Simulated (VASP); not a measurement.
# Pt (P6_3/mmc) in VASP: a series of runs

The runs below take Pt through relaxation of cell and atoms, with PBEsol, BLYP+D3(BJ).

Everything below comes from runs of VASP 6.6.1. Logs are shortened: lines on timing, memory, paths and dates and some standing lists are left out, and cuts for length are marked.

### Step 1. The cell of the first run

The structure is hexagonal, space group P6_3/mmc (No. 194). Conventional cell: a = 2.761 Å, b = 2.761 Å, c = 4.792 Å, α = 90.00°, β = 90.00°, γ = 120.00°. Pt (site symmetry -6m2) has 12 Pt at 2.76 to 2.88 Å within 3.6 Å.

This isn't the form of Pt at room conditions, which is fcc.

### Step 2. Relaxation of cell and atoms, PBEsol

Contents of INCAR:

```
PREC     = Accurate       # precision mode
ENCUT    = 500            # plane-wave cutoff, eV
EDIFF    = 1E-7           # SCF threshold, eV
ISMEAR   = -1             # smearing method
SIGMA    = 0.15           # smearing width, eV
LREAL    = False          # projectors in reciprocal space
LASPH    = True           # aspherical terms in the spheres
NELM     = 120            # most SCF steps
ALGO     = Normal         # electronic algorithm
ISIF     = 3              # what is computed and relaxed
LWAVE    = False          # write WAVECAR
LCHARG   = False          # write CHGCAR
GGA      = PS             # functional
IBRION   = 2              # ionic algorithm
NSW      = 80             # ionic steps
EDIFFG   = -0.01          # ionic threshold
GGA_COMPAT= False        
NELMIN   = 4
```

Contents of KPOINTS:

```
Automatic mesh
0
Gamma
  12 12 6
```

Contents of POSCAR:

```
Pt
1.0
    2.7606660000      0.0000000000      0.0000000000
   -1.3803330000      2.3908070000      0.0000000000
    0.0000000000      0.0000000000      4.7921340000
Pt
2
Direct
    0.6666666667      0.3333333333      0.7500000000
    0.3333333333      0.6666666667      0.2500000000
```

Potentials or basis: VASP PAW PBE potentials, release 64 (Pt).

Started as:

```
$ cat potpaw_PBE.64/Pt/POTCAR > POTCAR
$ mpirun -np 1 vasp_std > vasp.out
```

OUTCAR:

```text
PREC = Accurate
   ENCUT = 500
   EDIFF = 1E-7
   ISMEAR = -1
   LREAL = False
   LASPH = True
   NELM = 120
   ISIF = 3
   GGA = PS
   IBRION = 2
   NSW = 80
   EDIFFG = -0.01
   NELMIN = 4

 ion  position               nearest neighbor table
   1  0.667  0.333  0.750-   2 2.88   2 2.88   2 2.88   2 2.88   2 2.88   2 2.88
   2  0.333  0.667  0.250-   1 2.88   1 2.88   1 2.88   1 2.88   1 2.88   1 2.88

  LATTYP: Found a hexagonal cell.
 ALAT       =     2.7606660000
 C/A-ratio  =     1.7358615638

  Lattice vectors:

 A1 = (   2.7606660000,   0.0000000000,   0.0000000000)
 A2 = (  -1.3803330000,   2.3908070000,   0.0000000000)
 A3 = (   0.0000000000,   0.0000000000,   4.7921340000)

Analysis of symmetry for initial positions (statically):
=====================================================================
 Subroutine PRICEL returns:
 Original cell was already a primitive cell.

 Routine SETGRP: Setting up the symmetry group for a
 hexagonal supercell.

 Subroutine GETGRP returns: Found 24 space group operations
 (whereof 12 operations were pure point group operations)
 out of a pool of 24 trial point group operations.

The static configuration has the point symmetry D_3d.
 The point group associated with its full space group is D_6h.

Analysis of symmetry for dynamics (positions and initial velocities):
=====================================================================
 Subroutine PRICEL returns:
 Original cell was already a primitive cell.

 Routine SETGRP: Setting up the symmetry group for a
 hexagonal supercell.

 Subroutine GETGRP returns: Found 24 space group operations
 (whereof 12 operations were pure point group operations)
 out of a pool of 24 trial point group operations.

The dynamic configuration has the point symmetry D_3d.
 The point group associated with its full space group is D_6h.

 Subroutine INISYM returns: Found 24 space group operations
 (whereof 12 operations are pure point group operations),
 and found     1 'primitive' translations

----------------------------------------------------------------------------------------

                                     Primitive cell

  volume of cell :      31.6291

  direct lattice vectors                    reciprocal lattice vectors
     2.760666000  0.000000000  0.000000000     0.362231433  0.209134405  0.000000000
    -1.380333000  2.390807000  0.000000000     0.000000000  0.418268810  0.000000000
     0.000000000  0.000000000  4.792134000     0.000000000  0.000000000  0.208675300

  length of vectors
     2.760666000  2.760666098  4.792134000     0.418268825  0.418268810  0.208675300

  position of ions in fractional coordinates (direct lattice)
     0.666666667  0.333333333  0.750000000
     0.333333333  0.666666667  0.250000000

  ion indices of the primitive-cell ions
   primitive index   ion index
                 1           1
                 2           2

----------------------------------------------------------------------------------------

 KPOINTS: Automatic mesh

Automatic generation of k-mesh.
 Grid dimensions read from file:
 generate k-points for:   12   12    6

 Generating k-lattice:

  Cartesian coordinates                     Fractional coordinates (reciprocal lattice)
     0.030185953  0.017427867  0.000000000     0.083333333  0.000000000  0.000000000
     0.000000000  0.034855734  0.000000000     0.000000000  0.083333333  0.000000000
     0.000000000  0.000000000  0.034779217     0.000000000  0.000000000  0.166666667

  Length of vectors
     0.034855735  0.034855734  0.034779217

  Shift w.r.t. Gamma in fractional coordinates (k-lattice)
     0.000000000  0.000000000  0.000000000

 Subroutine IBZKPT returns following result:
 ===========================================

 Found     76 irreducible k-points:

 Following reciprocal coordinates:
            Coordinates               Weight
  0.000000  0.000000  0.000000      1.000000
  0.083333  0.000000  0.000000      6.000000
  0.166667  0.000000  0.000000      6.000000
  0.250000  0.000000  0.000000      6.000000
  0.333333  0.000000  0.000000      6.000000
  0.416667 -0.000000  0.000000      6.000000
[... 16 lines left out ...]
  0.250000  0.000000  0.166667     12.000000
  0.333333  0.000000  0.166667     12.000000
 [... further k-points ...]
   k-points           NKPTS =     76   k-points in BZ     NKDIM =     76   number of bands    NBANDS=     14
   number of dos      NEDOS =    301   number of ions     NIONS =      2
   total plane-waves  NPLWV =  14400
   dimension x,y,z NGX =    20 NGY =   20 NGZ =   36
   dimension x,y,z NGXF=    40 NGYF=   40 NGZF=   72
   ions per type =               2
   NGX,Y,Z   is equivalent  to a cutoff of  12.04, 12.04, 12.49 a.u.
   NGXF,Y,Z  is equivalent  to a cutoff of  24.09, 24.09, 24.98 a.u.
 SYSTEM =  unknown system
   PREC   = accura    normal or accurate (medium, high low for compatibility)
   ISTART =      0    job   : 0-new  1-cont  2-samecut
   ICHARG =      2    charge: 1-file 2-atom 10-const
   ISPIN  =      1    spin polarized calculation?
   LNONCOLLINEAR =      F non collinear calculations
   LSORBIT =      F    spin-orbit coupling
   LASPH  =      T    aspherical Exc in radial PAW
   ENCUT  =  500.0 eV  36.75 Ry    6.06 a.u.   5.03  5.03  8.74*2*pi/ulx,y,z
   NELM   =    120;   NELMIN=  4; NELMDL= -5     # of ELM steps
   EDIFF  = 0.1E-06   stopping-criterion for ELM
   LREAL  =      F    real-space projection
   EDIFFG = -.1E-01   stopping-criterion for IOM
   NSW    =     80    number of steps for IOM
   IBRION =      2    ionic relax: 0-MD 1-quasi-New 2-CG
   NFREE  =      1    steps in history (QN), initial steepest desc. (CG)
   ISIF   =      3    stress and relaxation
   ISYM   =      2    0-nonsym 1-usesym 2-fastsym
   POTIM  = 0.5000    time-step for ionic-motion
   TEBEG  =    0.0;   TEEND  =   0.0 temperature during run
   PSTRESS=    0.0 pullay stress
   NELECT =      20.0000    total number of electrons
   NUPDOWN=      -1.0000    fix difference up-down
   EMIN   =  10.00;   EMAX   =-10.00  energy-range for DOS
   EFERMI =   0.00;   METHOD = LEGACY
   ISMEAR =    -1;   SIGMA  =   0.15  broadening in eV -4-tet -1-fermi 0-gaus
   EFERMI_NEDOS =   21; number of points for ismear=-14 and -15
   IALGO  =     38    algorithm
   IMIX   =      4    mixing-type and parameters
     AMIX     =   0.40;   BMIX     =  1.00
     AMIX_MAG =   1.60;   BMIX_MAG =  1.00
  volume/ion in A,a.u.               =      15.81       106.72
  Fermi-wavevector in a.u.,A,eV,Ry     =   1.405149  2.655347 26.863938  1.974444
  Thomas-Fermi vector in A             =   2.527639
   LORBIT       =      0    0 simple, 1 ext, 2 COOP (PROOUT), +10 PAW based schemes
   GGA     = PS    functional components
   LHFCALC =     F    Hartree Fock is set to
   AEXX    =    0.0000 exact exchange contribution
   IVDW    =     0    specifies the selected vdW correction
   LEPSILON=     F    determine dielectric tensor
   LRPA    =     F    only Hartree local field effects (RPA)
 conjugate gradient relaxation of ions
 non-spin polarized calculation
  energy-cutoff  :      500.00
  volume of cell :       31.63
 maximum number of plane-waves:       825
   NGX = 11   NGY = 11   NGZ = 17

--------------------------------------- Ionic step        1  -------------------------------------------

 number of electron      19.9999999 magnetization

 Free energy of the ion-electron system (eV)
  ---------------------------------------------------
  ext. energy  EPLUGINS =         0.00000000
  ---------------------------------------------------
  free energy    TOTEN  =       -13.88022717 eV

  energy without entropy =      -13.64329077  energy(sigma->0) =      -13.76175897

------------------------ aborting loop because EDIFF is reached ----------------------------------------

  FORCE on cell =-STRESS in cart. coord.  units (eV):
  Direction    XX          YY          ZZ          XY          YZ          ZX
  --------------------------------------------------------------------------------------
  -------------------------------------------------------------------------------------
  Total       -1.9374576     -1.9374578     -2.2995117      0.0000000      0.0000000      0.0000000
  in kB      -98.1421244    -98.1421337   -116.4820112      0.0000000      0.0000000      0.0000000
  external PRESSURE =    -104.2554231 kB  Pullay stress =       0.0000000 kB
[... 273 lines left out ...]
  energy  without entropy=      -13.6938843427  energy(sigma->0) =      -13.81069804

--------------------------------------- Ionic step        9  -------------------------------------------

 number of electron      19.9999998 magnetization

 Free energy of the ion-electron system (eV)
  ---------------------------------------------------
  ext. energy  EPLUGINS =         0.00000000
  ---------------------------------------------------
  free energy    TOTEN  =       -13.92765983 eV

  energy without entropy =      -13.69461707  energy(sigma->0) =      -13.81113845

 E-fermi :  11.0125     XC(G=0): -13.5972

 val. band max:       11.0078348812   @ k =   0.2500   0.1667   0.5000
 cond. band min:      11.0144540732   @ k =   0.4167   0.1667   0.1667
 fundamental gap:      0.0066191920
 Fermi energy:        11.0125219296

 k-point     1 :       0.0000    0.0000    0.0000
  band No.  band energies     occupation
      1       0.7610      2.00000
      2       3.5337      2.00000
      3       6.8769      2.00000
      4       7.3391      2.00000
      5       7.3391      2.00000
      6       7.7612      2.00000
      7       7.7612      2.00000
      8       8.9385      2.00000
      9       8.9385      2.00000
     10      10.1170      1.99490
     11      10.7366      1.72576
     12      10.7366      1.72576
     13      16.1062      0.00000
     14      25.9253      0.00000
[... 375 lines left out ...]
 k-point    24 :       0.3333    0.0000    0.1667
  band No.  band energies     occupation
      1       3.7189      2.00000
      2       4.6610      2.00000
      3       5.6227      2.00000
      4       6.4057      2.00000
      5       7.4795      2.00000
      6       7.9535      2.00000
      7       8.2494      2.00000
      8       9.8242      1.99928
      9      10.0456      1.99683
     10      10.1427      1.99396
     11      10.9179      1.30538
     12      14.6825      0.00000
     13      18.9025      0.00000
     14      21.0000      0.00000

 [... further k-points ...]

------------------------ aborting loop because EDIFF is reached ----------------------------------------

  FORCE on cell =-STRESS in cart. coord.  units (eV):
  Direction    XX          YY          ZZ          XY          YZ          ZX
  --------------------------------------------------------------------------------------
  -------------------------------------------------------------------------------------
  Total        0.0038720      0.0038720     -0.0018158      0.0000000     -0.0000000      0.0000000
  in kB        0.2047121      0.2047121     -0.0960023      0.0000000     -0.0000000      0.0000000
  external PRESSURE =       0.1044740 kB  Pullay stress =       0.0000000 kB
[... 17 lines left out ...]
  FREE ENERGIE OF THE ION-ELECTRON SYSTEM (eV)
  ---------------------------------------------------
  free  energy   TOTEN  =       -13.9276598329 eV

  energy  without entropy=      -13.6946170663  energy(sigma->0) =      -13.81113845

 reached required accuracy - stopping structural energy minimisation
```

It took 3.6 min on 1 thread of Intel Xeon (Emerald Rapids), shared host; peak memory 0.16 GiB.

What came out:

```yaml
Free_energy: -13.9277 eV
Relaxed_volume: 15.15 Å³/atom
Relaxed_cell: a = 2.736 Å, b = 2.736 Å, c = 4.674 Å, α = 90.00°, β = 90.00°, γ = 120.00°
Space_group_after_relaxing_to_0.1_Å: P6_3/mmc (No. 194)
Energy_gained_by_relaxing: 23.7 meV/atom
Ionic_steps: 9
Pressure_after_relaxing: 0.0 GPa
Band_gap_on_the_k_mesh: zero (bands 10 and 11 overlap by 1.37 eV)
```

The path:
| step | energy change (eV) | largest force (eV/Å) | pressure (GPa) | volume (Å³) |
| --- | --- | --- | --- | --- |
| 1 | 0.0000 | 0.0000 | -10.43 | 31.63 |
| 2 | 0.3205 | 0.0000 | 41.75 | 27.15 |
| 3 | -0.0449 | 0.0000 | -0.38 | 30.37 |
| 4 | -0.0450 | 0.0000 | 0.02 | 30.33 |
| 5 | -0.0450 | 0.0000 | 0.26 | 30.30 |
| 6 | -0.0473 | 0.0000 | 0.26 | 30.28 |
| 7 | -0.0474 | 0.0000 | 0.27 | 30.28 |
| 8 | -0.0473 | 0.0000 | -0.65 | 30.38 |
| 9 | -0.0474 | 0.0000 | 0.01 | 30.30 |

Final structure:
```cif
data_structure
_symmetry_space_group_name_H-M 'P 1'
_symmetry_Int_Tables_number 1
_cell_length_a 2.7363
_cell_length_b 2.7363
_cell_length_c 4.6736
_cell_angle_alpha 90.000
_cell_angle_beta 90.000
_cell_angle_gamma 120.000
_cell_volume 30.30
loop_
_atom_site_label
_atom_site_type_symbol
_atom_site_fract_x
_atom_site_fract_y
_atom_site_fract_z
_atom_site_occupancy
Pt1 Pt 0.66667 0.33333 0.75000 1
Pt2 Pt 0.33333 0.66667 0.25000 1
```

Levels at points of the mesh, in eV from the Fermi level:
```csv
k point,band 8,band 9,band 10,band 11,band 12,band 13
"(0.00, 0.00, 0.00)",-2.07,-2.07,-0.90,-0.28,-0.28,5.09
"(0.50, 0.00, 0.00)",0.04,0.23,0.47,2.26,3.77,7.43
"(0.00, 0.00, 0.50)",-3.69,-0.90,-0.90,-0.90,-0.90,12.47
"(0.50, 0.00, 0.50)",-1.01,0.37,0.37,1.62,1.62,6.64
```

Caveat: the PAW data sets were made with another functional, which shifts forces and pressure a little; spin-orbit coupling is left out, which moves the levels of the heavy elements.

### Step 3. Relaxation of cell and atoms, BLYP+D3(BJ)

Contents of INCAR:

```
SYSTEM = Pt
AGGAC = 1.0
AGGAX = 1.0
ALDAC = 0.0
ALDAX = 1.0
ALGO = Normal
EDIFF = 1E-7
EDIFFG = -0.01
ENCUT = 500
GGA = B5
GGA_COMPAT = .False.
IBRION = 2
ISIF = 3
ISMEAR = -1
IVDW = 12
LASPH = .True.
LCHARG = .False.
LREAL = .False.
LWAVE = .False.
NELM = 120
NELMIN = 4
NSW = 80
PREC = Accurate
SIGMA = 0.15
VDW_A1 = 0.4298
VDW_A2 = 4.2359
VDW_S6 = 1.0
VDW_S8 = 2.6996
```

Contents of KPOINTS:

```
k-points
0
Gamma
  12 12 6
  0 0 0
```

POSCAR is that of step 2.

Potentials or basis: VASP PAW PBE potentials, release 64 (Pt).

Started as:

```
$ cat potpaw_PBE.64/Pt/POTCAR > POTCAR
$ mpirun -np 1 vasp_std > vasp.out
```

OUTCAR:

```text
SYSTEM = Pt
   EDIFF = 1E-7
   EDIFFG = -0.01
   ENCUT = 500
   GGA = B5
   IBRION = 2
   ISIF = 3
   ISMEAR = -1
   IVDW = 12
   LASPH = .True.
   LREAL = .False.
   NELM = 120
   NELMIN = 4
   NSW = 80
   PREC = Accurate
 IVDW          = 12

 ion  position               nearest neighbor table
   1  0.667  0.333  0.750-   2 2.88   2 2.88   2 2.88   2 2.88   2 2.88   2 2.88
   2  0.333  0.667  0.250-   1 2.88   1 2.88   1 2.88   1 2.88   1 2.88   1 2.88

  LATTYP: Found a hexagonal cell.
 ALAT       =     2.7606660000
 C/A-ratio  =     1.7358615638

  Lattice vectors:

 A1 = (   2.7606660000,   0.0000000000,   0.0000000000)
 A2 = (  -1.3803330000,   2.3908070000,   0.0000000000)
 A3 = (   0.0000000000,   0.0000000000,   4.7921340000)

Analysis of symmetry for initial positions (statically):
=====================================================================
 Subroutine PRICEL returns:
 Original cell was already a primitive cell.
[... 339 lines left out ...]

  energy without entropy =       -9.66797080  energy(sigma->0) =       -9.78627629

 E-fermi :  11.2306     XC(G=0): -12.5972

 val. band max:       11.2301674116   @ k =   0.3333   0.1667   0.5000
 cond. band min:      11.2332881028   @ k =   0.1667   0.1667   0.5000
 fundamental gap:      0.0031206911
 Fermi energy:        11.2306336716

 k-point     1 :       0.0000    0.0000    0.0000
  band No.  band energies     occupation
      1       1.5258      2.00000
      2       4.1400      2.00000
      3       7.2815      2.00000
      4       7.7221      2.00000
      5       7.7221      2.00000
      6       8.1160      2.00000
      7       8.1160      2.00000
      8       9.2298      2.00000
      9       9.2298      2.00000
     10      10.8127      1.88385
     11      10.9494      1.73405
     12      10.9494      1.73405
     13      16.1771      0.00000
     14      26.5630      0.00000
[... 377 lines left out ...]
      1       4.3659      2.00000
      2       5.2117      2.00000
      3       6.1808      2.00000
      4       6.8825      2.00000
      5       7.9161      2.00000
      6       8.3050      2.00000
      7       8.6905      2.00000
      8      10.1237      1.99875
      9      10.3103      1.99568
     10      10.3925      1.99254
     11      11.1158      1.36526
     12      14.9156      0.00000
     13      19.1360      0.00000
     14      21.2150      0.00000

 [... further k-points ...]

------------------------ aborting loop because EDIFF is reached ----------------------------------------

 Edisp (eV)   -3.50573

 E8    (eV) :    -2.6352
[... 25 lines left out ...]
  FREE ENERGIE OF THE ION-ELECTRON SYSTEM (eV)
  ---------------------------------------------------
  free  energy   TOTEN  =       -13.4103078642 eV

  energy  without entropy=      -13.1736968829  energy(sigma->0) =      -13.29200237

 reached required accuracy - stopping structural energy minimisation
```

CONTCAR:

```text
Pt
   1.00000000000000
     2.7623198868867673    0.0000000000000000    0.0000000000000000
    -1.3811599434433837    2.3922393082494677    0.0000000000000000
    -0.0000000000000000   -0.0000000000000000    4.7194442660227018
  Pt
     2
Direct
     0.6666666667000030    0.3333333332999970    0.7500000000000000
     0.3333333332999970    0.6666666667000030    0.2500000000000000

  0.00000000E+00  0.00000000E+00  0.00000000E+00
  0.00000000E+00  0.00000000E+00  0.00000000E+00
```

Wall time 90 s (1 thread of Intel Xeon 8481C, shared host); peak memory 0.17 GiB.

What came out:

```yaml
Free_energy: -13.4103 eV
Relaxed_volume: 15.59 Å³/atom
Relaxed_cell: a = 2.762 Å, b = 2.762 Å, c = 4.719 Å, α = 90.00°, β = 90.00°, γ = 120.00°
Space_group_after_relaxing_to_0.1_Å: P6_3/mmc (No. 194)
Energy_gained_by_relaxing: 3.5 meV/atom
Ionic_steps: 5
Pressure_after_relaxing: 0.0 GPa
Band_gap_on_the_k_mesh: zero (bands 10 and 11 overlap by 1.32 eV)
Dispersion_energy_per_atom: -1.753 eV
```

Step by step:
| step | energy change (eV) | largest force (eV/Å) | pressure (GPa) | volume (Å³) |
| --- | --- | --- | --- | --- |
| 1 | 0.0000 | 0.0000 | -3.11 | 31.63 |
| 2 | 0.0175 | 0.0000 | 8.49 | 30.24 |
| 3 | -0.0053 | 0.0000 | 0.38 | 31.17 |
| 4 | -0.0070 | 0.0000 | 0.06 | 31.18 |
| 5 | -0.0070 | 0.0000 | 0.02 | 31.19 |

Final structure:
```cif
data_structure
_symmetry_space_group_name_H-M 'P 1'
_symmetry_Int_Tables_number 1
_cell_length_a 2.7623
_cell_length_b 2.7623
_cell_length_c 4.7194
_cell_angle_alpha 90.000
_cell_angle_beta 90.000
_cell_angle_gamma 120.000
_cell_volume 31.19
loop_
_atom_site_label
_atom_site_type_symbol
_atom_site_fract_x
_atom_site_fract_y
_atom_site_fract_z
_atom_site_occupancy
Pt1 Pt 0.66667 0.33333 0.75000 1
Pt2 Pt 0.33333 0.66667 0.25000 1
```

Caveat: the dispersion term is far too large for a dense solid, which distorts pressure and volume; the PAW data sets were made with another functional, which shifts forces and pressure a little; spin-orbit coupling is left out, which moves the levels of the heavy elements.
